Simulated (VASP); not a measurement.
# TaHO2 (P-6m2) in VASP: further runs, part 2 of 2

VASP 6.6.1. Earlier steps stand in the parts before.

## 3. Single point, PBE

Input file INCAR:

```
PREC = Accurate ; ENCUT = 520
EDIFF = 1E-7 ; ISMEAR = 0
SIGMA = 0.1 ; LREAL = False
LASPH = True ; NELM = 80
ALGO = Normal ; ISIF = 2
LWAVE = False ; LCHARG = False
GGA = PE ; NBANDS = 20
```

Input file KPOINTS:

```
regular mesh
0
Gamma
  18 18 8
```

Input file POSCAR:

```
TaHO2
1.0
    2.9435944892      0.0000000000      0.0000000000
   -1.4717972446      2.5492276061      0.0000000000
    0.0000000000      0.0000000000      5.6014139300
Ta H O
1 1 2
Direct
    0.3333333333      0.6666666667      0.0000000000
    0.6666666667      0.3333333333      0.5000000000
    0.0000000000      0.0000000000      0.2200290052
    0.0000000000      0.0000000000      0.7799709948
```

Potentials or basis: VASP PAW PBE potentials, release 64 (Ta_pv, H, O).

The run is started by

```console
$ cat potpaw_PBE.64/Ta_pv/POTCAR potpaw_PBE.64/H/POTCAR potpaw_PBE.64/O/POTCAR > POTCAR
$ mpirun -np 1 vasp_std > vasp.out
```

OUTCAR:

```text
PREC = Accurate
   ENCUT = 520
   EDIFF = 1E-7
   ISMEAR = 0
   LREAL = False
   LASPH = True
   NELM = 80
   ISIF = 2
   GGA = PE

 ion  position               nearest neighbor table
   1  0.333  0.667  0.000-   3 2.10   4 2.10   3 2.10   4 2.10   3 2.10   4 2.10
   2  0.667  0.333  0.500-
   3  0.000  0.000  0.220-   1 2.10   1 2.10   1 2.10
   4  0.000  0.000  0.780-   1 2.10   1 2.10   1 2.10

  LATTYP: Found a hexagonal cell.
 ALAT       =     2.9435944892
 C/A-ratio  =     1.9029162986

  Lattice vectors:

 A1 = (   2.9435944892,   0.0000000000,   0.0000000000)
 A2 = (  -1.4717972446,   2.5492276061,   0.0000000000)
 A3 = (   0.0000000000,   0.0000000000,   5.6014139300)

Analysis of symmetry for initial positions (statically):
=====================================================================
 Subroutine PRICEL returns:
 Original cell was already a primitive cell.

 Routine SETGRP: Setting up the symmetry group for a
 hexagonal supercell.

 Subroutine GETGRP returns: Found 12 space group operations
 (whereof 12 operations were pure point group operations)
 out of a pool of 24 trial point group operations.

The static configuration has the point symmetry D_3h.

Analysis of symmetry for dynamics (positions and initial velocities):
=====================================================================
 Subroutine PRICEL returns:
 Original cell was already a primitive cell.

 Routine SETGRP: Setting up the symmetry group for a
 hexagonal supercell.

 Subroutine GETGRP returns: Found 12 space group operations
 (whereof 12 operations were pure point group operations)
 out of a pool of 24 trial point group operations.

The dynamic configuration has the point symmetry D_3h.

 Subroutine INISYM returns: Found 12 space group operations
 (whereof 12 operations are pure point group operations),
 and found     1 'primitive' translations

[... 115 lines left out ...]
   IALGO  =     38    algorithm
   IMIX   =      4    mixing-type and parameters
     AMIX     =   0.40;   BMIX     =  1.00
     AMIX_MAG =   1.60;   BMIX_MAG =  1.00
  volume/ion in A,a.u.               =      10.51        70.91
  Fermi-wavevector in a.u.,A,eV,Ry     =   1.358159  2.566548 25.097236  1.844595
  Thomas-Fermi vector in A             =   2.485016
   LORBIT       =      0    0 simple, 1 ext, 2 COOP (PROOUT), +10 PAW based schemes
   GGA     = PE    functional components
   LHFCALC =     F    Hartree Fock is set to
   AEXX    =    0.0000 exact exchange contribution
   IVDW    =     0    specifies the selected vdW correction
   LEPSILON=     F    determine dielectric tensor
   LRPA    =     F    only Hartree local field effects (RPA)
 non-spin polarized calculation
 Gauss-broadening in eV      SIGMA  =   0.10
  energy-cutoff  :      520.00
  volume of cell :       42.03
 maximum number of plane-waves:      1173
 NGX is ok and might be reduce to    24
   NGX = 11   NGY = 11   NGZ = 21

 number of electron      24.0000000 magnetization

 Free energy of the ion-electron system (eV)
  ---------------------------------------------------
  ext. energy  EPLUGINS =         0.00000000
  ---------------------------------------------------
  free energy    TOTEN  =       -29.27397339 eV

  energy without entropy =      -29.26462056  energy(sigma->0) =      -29.26929698

 E-fermi :   3.4356     XC(G=0): -10.9435

 val. band max:        3.4345487049   @ k =   0.2222   0.1667   0.0000
 cond. band min:       3.4402243626   @ k =   0.2222   0.1111   0.1250
 fundamental gap:      0.0056756576
 Fermi energy:         3.4355555434

 k-point     1 :       0.0000    0.0000    0.0000
  band No.  band energies     occupation
      1     -31.8607      2.00000
      2     -31.1275      2.00000
      3     -31.1275      2.00000
      4     -16.8562      2.00000
      5     -14.9612      2.00000
      6      -4.4832      2.00000
[... 541 lines left out ...]
     19      15.1725      0.00000
     20      16.6470      0.00000

 [... further k-points ...]

------------------------ aborting loop because EDIFF is reached ----------------------------------------

  FORCE on cell =-STRESS in cart. coord.  units (eV):
  Direction    XX          YY          ZZ          XY          YZ          ZX
  --------------------------------------------------------------------------------------
  -------------------------------------------------------------------------------------
  Total        0.1683691      0.1683691      0.1530987      0.0000000      0.0000000      0.0000000
  in kB        6.4178389      6.4178389      5.8357641      0.0000000      0.0000000      0.0000000
  external PRESSURE =       6.2238140 kB  Pullay stress =       0.0000000 kB

 VOLUME and BASIS-vectors are now :
 -----------------------------------------------------------------------------
  energy-cutoff  :      520.00
  volume of cell :       42.03
      direct lattice vectors                 reciprocal lattice vectors
     2.943594489  0.000000000  0.000000000     0.339720707  0.196137841  0.000000000
    -1.471797245  2.549227606  0.000000000     0.000000000  0.392275683  0.000000000
     0.000000000  0.000000000  5.601413930     0.000000000  0.000000000  0.178526353

 POSITION                                       TOTAL-FORCE (eV/Angst)
 -----------------------------------------------------------------------------------
     -0.00000      1.69949      0.00000        -0.000000     -0.000000      0.000000
      1.47180      0.84974      2.80071        -0.000000     -0.000000      0.000000
      0.00000      0.00000      1.23247         0.000000      0.000000      0.109298
      0.00000      0.00000      4.36894         0.000000     -0.000000     -0.109298
 -----------------------------------------------------------------------------------
    total drift:                                0.000000     -0.000000     -0.000000

  FREE ENERGIE OF THE ION-ELECTRON SYSTEM (eV)
  ---------------------------------------------------
  free  energy   TOTEN  =       -29.2739733922 eV

  energy  without entropy=      -29.2646205620  energy(sigma->0) =      -29.26929698
```

stdout:

```text
POSCAR found type information on POSCAR TaH O
 POSCAR found :  3 types and       4 ions
 scaLAPACK will be used
 LDA part: xc-table for (Slater+PW92), standard interpolation
 POSCAR, INCAR and KPOINTS ok, starting setup
 FFT: planning ... GRIDC
 FFT: planning ... GRID_SOFT
 FFT: planning ... GRID
 WAVECAR not read
 entering main loop
```

Wall time 56 s (1 thread of Intel Xeon 6975P-C (Granite Rapids), shared host); peak memory 0.28 GiB.

What came out:

```
Free energy            : -29.2740 eV
Pressure               : 0.6 GPa
Largest force          : 0.109 eV/Å
Band gap on the k mesh : zero (bands 12 and 13 overlap by 0.78 eV)
```

Forces on the atoms (eV/Å):
```
Ta   0.000  0.000  0.000
H    0.000  0.000  0.000
O    0.000  0.000  0.109
O    0.000  0.000 -0.109
```

Levels at points of the mesh, in eV from the Fermi level:
| k point | band 9 | band 10 | band 11 | band 12 | band 13 | band 14 | band 15 | band 16 |
| --- | --- | --- | --- | --- | --- | --- | --- | --- |
| (0.00, 0.00, 0.00) | -3.92 | -3.92 | -2.77 | -1.69 | 1.91 | 3.23 | 3.23 | 4.08 |
| (0.50, 0.00, 0.00) | -5.23 | -3.69 | -2.87 | -0.78 | 0.53 | 4.46 | 4.75 | 5.47 |
| (0.00, 0.00, 0.50) | -5.02 | -3.95 | -3.95 | 0.60 | 1.46 | 3.18 | 3.27 | 3.27 |
| (0.50, 0.00, 0.50) | -5.24 | -3.78 | -3.63 | -0.11 | 0.54 | 4.37 | 4.51 | 5.48 |

Caveat: spin-orbit coupling is left out, which moves the levels of the heavy elements.

## 4. Relaxation of cell and atoms, PBE

Input file INCAR:

```
  PREC = Accurate
  ENCUT = 600
  EDIFF = 1E-6
  ISMEAR = 0
  SIGMA = 0.1
  LREAL = F
  LASPH = T
  NELM = 100
  ALGO = Normal
  ISIF = 3
  LWAVE = F
  LCHARG = F
  GGA = PE
  IBRION = 2
  NSW = 100
  EDIFFG = -0.01
```

KPOINTS is that of step 3.

Input file POSCAR:

```
TaHO2
1.0
    2.9404304558      0.0000000000      0.0000000000
   -1.4702152279      2.5464874728      0.0000000000
    0.0000000000      0.0000000000      5.6200090400
Ta H O
1 1 2
Direct
    0.3333333333      0.6666666667      0.0000000000
    0.6666666667      0.3333333333      0.5000000000
    0.0000000000      0.0000000000      0.2195824288
    0.0000000000      0.0000000000      0.7804175712
```

The run is started by

```console
$ cat potpaw_PBE.64/Ta_pv/POTCAR potpaw_PBE.64/H/POTCAR potpaw_PBE.64/O/POTCAR > POTCAR
$ mpirun -np 1 vasp_std > vasp.out
```

It took 6.9 min on 1 thread of Intel Xeon 6975P-C (Granite Rapids), shared host; peak memory 0.31 GiB.

The run converged. Its results:

| Property | Result |
| --- | --- |
| Free energy | -29.2806 eV |
| Relaxed volume | 10.38 Å³/atom |
| Relaxed cell | a = 2.941 Å, b = 2.941 Å, c = 5.542 Å, α = 90.00°, β = 90.00°, γ = 120.00° |
| Space group after relaxing (to 0.1 Å) | P-6m2 (No. 187) |
| Energy gained by relaxing | 0.7 meV/atom |
| Ionic steps | 19 |
| Pressure after relaxing | 0.0 GPa |
| Largest force after relaxing | 0.005 eV/Å |
| Band gap on the k mesh | zero (bands 12 and 13 overlap by 0.84 eV) |

Forces on the atoms (eV/Å):
```
Ta   0.000  0.000  0.000
H    0.000  0.000  0.000
O    0.000  0.000  0.005
O    0.000  0.000 -0.005
```

Stress tensor (GPa, compression positive):
```
 0.07  0.00  0.00
 0.00  0.07  0.00
 0.00  0.00 -0.11
```

The path:
```
step  energy change (eV)  largest force (eV/Å)  pressure (GPa)  volume (Å³)
   1              0.0000                0.0940            0.69        42.08
   2              0.0002                0.0692           -1.31        42.36
   3             -0.0006                0.0170           -0.25        42.21
   4             -0.0009                0.0330           -0.20        42.15
   5             -0.0010                0.0438           -0.19        42.12
   6             -0.0012                0.0649           -0.17        42.04
   7             -0.0010                0.1076           -0.13        41.89
   8             -0.0010                0.1070           -0.04        41.87
   9             -0.0011                0.1057           -0.05        41.84
  10             -0.0012                0.1032           -0.06        41.80
  11             -0.0013                0.0975           -0.10        41.70
  12             -0.0016                0.0790           -0.13        41.68
  13             -0.0024                0.0231           -0.26        41.62
  14             -0.0020                0.0870           -0.51        41.51
  15             -0.0025                0.0180           -0.31        41.58
  16             -0.0026                0.0027           -0.12        41.53
  17             -0.0026                0.0023           -0.05        41.52
  18             -0.0026                0.0121            0.09        41.49
  19             -0.0026                0.0046            0.01        41.51
```

Final structure:
```yaml
crystal:
  lattice:
    - [2.94107, 0.00000, 0.00000]
    - [-1.47054, 2.54704, 0.00000]
    - [0.00000, 0.00000, 5.54152]
  atoms:
    - { symbol: Ta, position: [0.33333, 0.66667, 0.00000] }
    - { symbol: H, position: [0.66667, 0.33333, 0.50000] }
    - { symbol: O, position: [0.00000, 0.00000, 0.22400] }
    - { symbol: O, position: [0.00000, 0.00000, 0.77600] }
```

Levels at points of the mesh, in eV from the Fermi level:
```csv
k point,band 8,band 9,band 10,band 11,band 12,band 13,band 14,band 15,band 16
"(0.00, 0.00, 0.00)",-5.01,-3.91,-3.91,-2.78,-1.69,1.85,3.15,3.15,4.16
"(0.50, 0.00, 0.00)",-5.68,-5.22,-3.70,-2.90,-0.83,0.51,4.48,4.72,5.48
"(0.00, 0.00, 0.50)",-4.99,-4.99,-3.95,-3.95,0.65,1.41,3.17,3.20,3.20
"(0.50, 0.00, 0.50)",-5.27,-5.24,-3.90,-3.63,-0.13,0.56,4.32,4.53,5.50
```

Caveat: spin-orbit coupling is left out, which moves the levels of the heavy elements.

## 5. Overview

```csv
task,cell,k mesh,cutoff (eV),smearing,gap on the mesh (eV),pressure (GPa),largest force (eV/Å)
single point,"a = 2.944, b = 5.098, c = 5.601 Å, 8 atoms, atomic positions A",8 × 4 × 4,520,gaussian 0.2 eV,none,0.7,0.10
single point,"a = 2.944, b = 2.944, c = 5.601 Å, angles 90.0, 90.0, 120.0°, 4 atoms, atomic positions B",18 × 18 × 8,520,gaussian 0.1 eV,none,0.6,0.11
relaxation of cell and atoms,"relaxed from a = 2.940, b = 2.940, c = 5.620 Å, angles 90.0, 90.0, 120.0°, 4 atoms, atomic positions B",18 × 18 × 8,600,gaussian 0.1 eV,none,0.0,-
```

Alike in all rows: level PBE; potentials or basis VASP PAW PBE potentials, release 64 (Ta_pv, H, O); no spin polarisation.

Caveats: spin-orbit coupling is left out, which moves the levels of the heavy elements.

Absolute energies hang on the potentials; compare differences alone.
